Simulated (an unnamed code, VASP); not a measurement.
**As7P9: VASP beside the unnamed code**

```
CELL_PARAMETERS angstrom
1.73726 5.22676 4.23293
1.73395 5.28378 -4.30043
-5.25148 5.27001 -0.03611
ATOMIC_POSITIONS crystal
P 0.10896 0.03611 0.06273
P 0.35073 0.30777 0.55410
P 0.08862 0.51154 0.19605
P 0.31981 0.75458 0.70787
P 0.83965 0.27068 0.68873
P 0.13476 0.21971 0.44538
P 0.37717 0.46237 0.94767
P 0.17948 0.73705 0.28927
P 0.93890 0.47195 0.80152
As 0.62600 0.55622 0.04322
As 0.88209 0.78907 0.55460
As 0.55247 0.01606 0.19662
As 0.62342 0.68414 0.45359
As 0.88486 0.94740 0.93675
As 0.67359 0.23764 0.31780
As 0.41948 0.99769 0.80410
```

Alike in both runs: task single point; functional HSE06; k mesh 2 × 2 × 2; occupations gaussian, width 0.01 eV; no spin polarisation.

|  | VASP | unnamed code |
| --- | --- | --- |
| version | VASP 6.6.1 | unnamed code |
| potentials or method | VASP PAW PBE potentials, release 64 (P, As) | scalar-relativistic, plane waves, PAW |
| plane-wave cutoff (eV) | 520 | 420 |
| valence electrons in the cell | 80 | 150 |

The unnamed code gave:

| Quantity | Value |
| --- | --- |
| gap on the k mesh at the Fermi level (eV) | 0.34 |
| least direct gap on the mesh (eV) | 0.34 |

Q: Estimate VASP's values.

A: gap on the k mesh at the Fermi level (eV): 0.33; least direct gap on the mesh (eV): 0.33.

The functional is the same, so the differences come from potentials, cutoffs and numerics. VASP's potentials hold 80 valence electrons a cell and the unnamed code's 150, so a difference there can come from the potentials and not from the codes.

The k mesh is coarse, so the values compare programs but aren't converged.

How long it took:

- unnamed code: 168 s of wall time on 4 threads of an Intel Xeon at 2.7 GHz, started by `dft run input.yaml --threads 4 --pin off --max-ram 10240MiB --backend cpu --events-out ev --progress --plain --runs-dir out`.

Each time is that of a single run on a shared host, so it is rough. A run may also have computed things that aren't shown. The unnamed code was a development build. These times show the scale of the cost.
